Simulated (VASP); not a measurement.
# BiAs (zincblende type) (F-43m) in VASP: electric field gradients with LDA

Aim: the electric field gradients of BiAs (zincblende type) with LDA.

Program: VASP 6.6.1. These are calculated values, not measurements. Logs are shortened: lines on timing, memory, paths and dates and some standing lists are left out, and cuts for length are marked.

## (1) The cell of the first run

The structure is cubic, space group F-43m (No. 216). Conventional cell: a = 6.706 Å, b = 6.706 Å, c = 6.706 Å, α = 90.00°, β = 90.00°, γ = 90.00°. Bi (site symmetry -43m) has 4 As at 2.90 Å within 3.8 Å. As (site symmetry -43m) has 4 Bi at 2.90 Å within 3.8 Å.

## (2) Electric field gradients, LDA

Contents of INCAR:

```
SYSTEM = BiAs
PREC = Accurate
ENCUT = 520
EDIFF = 1E-8
ISMEAR = -1
SIGMA = 0.03
LREAL = .False.
LASPH = .True.
NELM = 60
ALGO = Normal
ISIF = 2
LWAVE = .False.
LCHARG = .False.
GGA = CA
LEFG = .True.
NBANDS = 17
```

Contents of KPOINTS:

```
Automatic mesh
0
Gamma
  10 10 10
  0 0 0
```

Contents of POSCAR:

```
BiAs
1.0
    0.0000000000      3.3528526290      3.3528526290
    3.3528526290      0.0000000000      3.3528526290
    3.3528526290      3.3528526290      0.0000000000
Bi As
1 1
Direct
    0.0000000000      0.0000000000      0.0000000000
    0.2500000000      0.2500000000      0.2500000000
```

Potentials or basis: VASP PAW LDA potentials, release 64 (Bi_d, As).

Launch:

```bash
> cat potpaw_LDA.64/Bi_d/POTCAR potpaw_LDA.64/As/POTCAR > POTCAR
> mpirun -np 1 vasp_std > vasp.out
```

OUTCAR:

```text
SYSTEM = BiAs
   PREC = Accurate
   ENCUT = 520
   EDIFF = 1E-8
   ISMEAR = -1
   LREAL = .False.
   LASPH = .True.
   NELM = 60
   ISIF = 2
   GGA = CA

 ion  position               nearest neighbor table
   1  0.000  0.000  0.000-   2 2.90   2 2.90   2 2.90   2 2.90
   2  0.250  0.250  0.250-   1 2.90   1 2.90   1 2.90   1 2.90

  LATTYP: Found a face centered cubic cell.
 ALAT       =     6.7057052580

  Lattice vectors:

 A1 = (   0.0000000000,   3.3528526290,   3.3528526290)
 A2 = (   3.3528526290,   0.0000000000,   3.3528526290)
 A3 = (   3.3528526290,   3.3528526290,   0.0000000000)

Analysis of symmetry for initial positions (statically):
=====================================================================
 Subroutine PRICEL returns:
 Original cell was already a primitive cell.

 Routine SETGRP: Setting up the symmetry group for a
 face centered cubic supercell.

 Subroutine GETGRP returns: Found 24 space group operations
 (whereof 24 operations were pure point group operations)
 out of a pool of 48 trial point group operations.

The static configuration has the point symmetry T_d .

Analysis of symmetry for dynamics (positions and initial velocities):
=====================================================================
 Subroutine PRICEL returns:
 Original cell was already a primitive cell.

 Routine SETGRP: Setting up the symmetry group for a
 face centered cubic supercell.

 Subroutine GETGRP returns: Found 24 space group operations
 (whereof 24 operations were pure point group operations)
 out of a pool of 48 trial point group operations.

The dynamic configuration has the point symmetry T_d .

 Subroutine INISYM returns: Found 24 space group operations
 (whereof 24 operations are pure point group operations),
 and found     1 'primitive' translations

----------------------------------------------------------------------------------------

                                     Primitive cell

  volume of cell :      75.3830

  direct lattice vectors                    reciprocal lattice vectors
     0.000000000  3.352852629  3.352852629    -0.149126745  0.149126745  0.149126745
     3.352852629  0.000000000  3.352852629     0.149126745 -0.149126745  0.149126745
     3.352852629  3.352852629  0.000000000     0.149126745  0.149126745 -0.149126745

  length of vectors
     4.741649661  4.741649661  4.741649661     0.258295100  0.258295100  0.258295100

  position of ions in fractional coordinates (direct lattice)
     0.000000000  0.000000000  0.000000000
     0.250000000  0.250000000  0.250000000

  ion indices of the primitive-cell ions
   primitive index   ion index
                 1           1
                 2           2

----------------------------------------------------------------------------------------

 KPOINTS: Automatic mesh

Automatic generation of k-mesh.
 Grid dimensions read from file:
 generate k-points for:   10   10   10

 Generating k-lattice:

  Cartesian coordinates                     Fractional coordinates (reciprocal lattice)
    -0.014912675  0.014912675  0.014912675     0.100000000  0.000000000  0.000000000
     0.014912675 -0.014912675  0.014912675     0.000000000  0.100000000  0.000000000
     0.014912675  0.014912675 -0.014912675     0.000000000  0.000000000  0.100000000

  Length of vectors
     0.025829510  0.025829510  0.025829510

  Shift w.r.t. Gamma in fractional coordinates (k-lattice)
     0.000000000  0.000000000  0.000000000

 Subroutine IBZKPT returns following result:
 ===========================================

 Found     47 irreducible k-points:

 Following reciprocal coordinates:
            Coordinates               Weight
  0.000000  0.000000  0.000000      1.000000
  0.100000  0.000000  0.000000      8.000000
  0.200000  0.000000  0.000000      8.000000
  0.300000  0.000000  0.000000      8.000000
  0.400000  0.000000  0.000000      8.000000
  0.500000  0.000000  0.000000      4.000000
[... 16 lines left out ...]
  0.300000  0.300000  0.000000      6.000000
  0.400000  0.300000  0.000000     24.000000
 [... further k-points ...]
   k-points           NKPTS =     47   k-points in BZ     NKDIM =     47   number of bands    NBANDS=     17
   number of dos      NEDOS =    301   number of ions     NIONS =      2
   total plane-waves  NPLWV =  46656
   dimension x,y,z NGX =    36 NGY =   36 NGZ =   36
   dimension x,y,z NGXF=    72 NGYF=   72 NGZF=   72
   ions per type =               1   1
   NGX,Y,Z   is equivalent  to a cutoff of  12.62, 12.62, 12.62 a.u.
   NGXF,Y,Z  is equivalent  to a cutoff of  25.24, 25.24, 25.24 a.u.
 SYSTEM =  BiAs
   PREC   = accura    normal or accurate (medium, high low for compatibility)
   ISTART =      0    job   : 0-new  1-cont  2-samecut
   ICHARG =      2    charge: 1-file 2-atom 10-const
   ISPIN  =      1    spin polarized calculation?
   LNONCOLLINEAR =      F non collinear calculations
   LSORBIT =      F    spin-orbit coupling
   LASPH  =      T    aspherical Exc in radial PAW
   ENCUT  =  520.0 eV  38.22 Ry    6.18 a.u.   8.82  8.82  8.82*2*pi/ulx,y,z
   NELM   =     60;   NELMIN=  2; NELMDL= -5     # of ELM steps
   EDIFF  = 0.1E-07   stopping-criterion for ELM
   LREAL  =      F    real-space projection
   EDIFFG = 0.1E-06   stopping-criterion for IOM
   NSW    =      0    number of steps for IOM
   IBRION =     -1    ionic relax: 0-MD 1-quasi-New 2-CG
   NFREE  =      0    steps in history (QN), initial steepest desc. (CG)
   ISIF   =      2    stress and relaxation
   ISYM   =      2    0-nonsym 1-usesym 2-fastsym
   POTIM  = 0.5000    time-step for ionic-motion
   TEBEG  =    0.0;   TEEND  =   0.0 temperature during run
   PSTRESS=    0.0 pullay stress
   NELECT =      20.0000    total number of electrons
   NUPDOWN=      -1.0000    fix difference up-down
   EMIN   =  10.00;   EMAX   =-10.00  energy-range for DOS
   EFERMI =   0.00;   METHOD = LEGACY
   ISMEAR =    -1;   SIGMA  =   0.03  broadening in eV -4-tet -1-fermi 0-gaus
   EFERMI_NEDOS =   21; number of points for ismear=-14 and -15
   IALGO  =     38    algorithm
   IMIX   =      4    mixing-type and parameters
     AMIX     =   0.40;   BMIX     =  1.00
     AMIX_MAG =   1.60;   BMIX_MAG =  1.00
  volume/ion in A,a.u.               =      37.69       254.35
  Fermi-wavevector in a.u.,A,eV,Ry     =   1.051947  1.987891 15.056094  1.106592
  Thomas-Fermi vector in A             =   2.187010
   LORBIT       =      0    0 simple, 1 ext, 2 COOP (PROOUT), +10 PAW based schemes
   GGA     = CA    functional components
   LHFCALC =     F    Hartree Fock is set to
   AEXX    =    0.0000 exact exchange contribution
   IVDW    =     0    specifies the selected vdW correction
   LEPSILON=     F    determine dielectric tensor
   LRPA    =     F    only Hartree local field effects (RPA)
 non-spin polarized calculation
  energy-cutoff  :      520.00
  volume of cell :       75.38
 maximum number of plane-waves:      2085
   NGX = 17   NGY = 17   NGZ = 17

 number of electron      20.0000008 magnetization

 Free energy of the ion-electron system (eV)
  ---------------------------------------------------
  ext. energy  EPLUGINS =         0.00000000
  ---------------------------------------------------
  free energy    TOTEN  =        -9.27726546 eV

  energy without entropy =       -9.27390551  energy(sigma->0) =       -9.27558549

 E-fermi :   3.1603     XC(G=0):  -8.5446

 val. band max:        3.1520266069   @ k =   0.4000   0.3000   0.0000
 cond. band min:       3.1693027836   @ k =  -0.4000   0.5000   0.1000
 fundamental gap:      0.0172761766
 Fermi energy:         3.1603281010

 k-point     1 :       0.0000    0.0000    0.0000
  band No.  band energies     occupation
      1     -19.6695      2.00000
      2     -19.6695      2.00000
      3     -19.6695      2.00000
      4     -19.6494      2.00000
      5     -19.6494      2.00000
      6      -9.6410      2.00000
[... 9 lines left out ...]
     16      10.7678      0.00000
     17      11.5058      0.00000

 k-point     2 :       0.1000    0.0000    0.0000
  band No.  band energies     occupation
      1     -19.6696      2.00000
      2     -19.6690      2.00000
      3     -19.6690      2.00000
      4     -19.6494      2.00000
      5     -19.6494      2.00000
      6      -9.5699      2.00000
[... 9 lines left out ...]
     16      10.2747      0.00000
     17      11.1483      0.00000
[... 421 lines left out ...]
 k-point    24 :       0.4000    0.3000    0.0000
  band No.  band energies     occupation
      1     -19.6755      2.00000
      2     -19.6627      2.00000
      3     -19.6625      2.00000
      4     -19.6513      2.00000
      5     -19.6471      2.00000
      6      -8.4923      2.00000
[... 9 lines left out ...]
     16      11.8907      0.00000
     17      13.0624      0.00000

 [... further k-points ...]

------------------------ aborting loop because EDIFF is reached ----------------------------------------

  FORCE on cell =-STRESS in cart. coord.  units (eV):
  Direction    XX          YY          ZZ          XY          YZ          ZX
  --------------------------------------------------------------------------------------
  -------------------------------------------------------------------------------------
  Total       -1.2963416     -1.2963416     -1.2963416      0.0000000      0.0000000      0.0000000
  in kB      -27.5522244    -27.5522244    -27.5522244      0.0000000      0.0000000      0.0000000
  external PRESSURE =     -27.5522244 kB  Pullay stress =       0.0000000 kB

 VOLUME and BASIS-vectors are now :
 -----------------------------------------------------------------------------
  energy-cutoff  :      520.00
  volume of cell :       75.38
      direct lattice vectors                 reciprocal lattice vectors
     0.000000000  3.352852629  3.352852629    -0.149126745  0.149126745  0.149126745
     3.352852629  0.000000000  3.352852629     0.149126745 -0.149126745  0.149126745
     3.352852629  3.352852629  0.000000000     0.149126745  0.149126745 -0.149126745

 POSITION                                       TOTAL-FORCE (eV/Angst)
 -----------------------------------------------------------------------------------
      0.00000      0.00000      0.00000        -0.000000      0.000000      0.000000
      1.67643      1.67643      1.67643         0.000000     -0.000000     -0.000000
 -----------------------------------------------------------------------------------
    total drift:                               -0.000000     -0.000000     -0.000000

  FREE ENERGIE OF THE ION-ELECTRON SYSTEM (eV)
  ---------------------------------------------------
  free  energy   TOTEN  =        -9.2772654631 eV

  energy  without entropy=       -9.2739055087  energy(sigma->0) =       -9.27558549

 Electric field gradients (V/A^2)
---------------------------------------------------------------------
 ion       V_xx      V_yy      V_zz      V_xy      V_xz      V_yz
---------------------------------------------------------------------
   1      -0.000     0.000     0.000     0.002     0.002     0.002
   2      -0.000    -0.000    -0.000     0.000     0.000     0.000
---------------------------------------------------------------------

 Electric field gradients after diagonalization (V/A^2)
 (convention: |V_zz| > |V_xx| > |V_yy|)
----------------------------------------------------------------------
 ion       V_xx      V_yy      V_zz     asymmetry (V_yy - V_xx)/ V_zz
----------------------------------------------------------------------
   1      -0.002    -0.002     0.004       0.000
   2      -0.000    -0.000     0.000       0.000
----------------------------------------------------------------------

           NMR quadrupolar parameters

 Cq : quadrupolar parameter    Cq=e*Q*V_zz/h
 eta: asymmetry parameters     (V_yy - V_xx)/ V_zz
 Q  : nuclear electric quadrupole moment in mb (millibarn)
----------------------------------------------------------------------
 ion       Cq(MHz)       eta       Q (mb)
----------------------------------------------------------------------
   1       0.000       0.000       1.000
   2       0.000       0.000       1.000
----------------------------------------------------------------------
```

It took 70 s on 1 thread of Intel Xeon (Emerald Rapids), shared host; peak memory 0.21 GiB.

What came out:

```yaml
Free_energy: -9.2773 eV
Pressure: -2.8 GPa
Band_gap_on_the_k_mesh: zero (bands 10 and 11 overlap by 0.80 eV)
Largest_electric_field_gradient_by_atom: under 0.05 V/Å² on every atom
```

Caveat: spin-orbit coupling is left out, which moves the levels of the heavy elements.
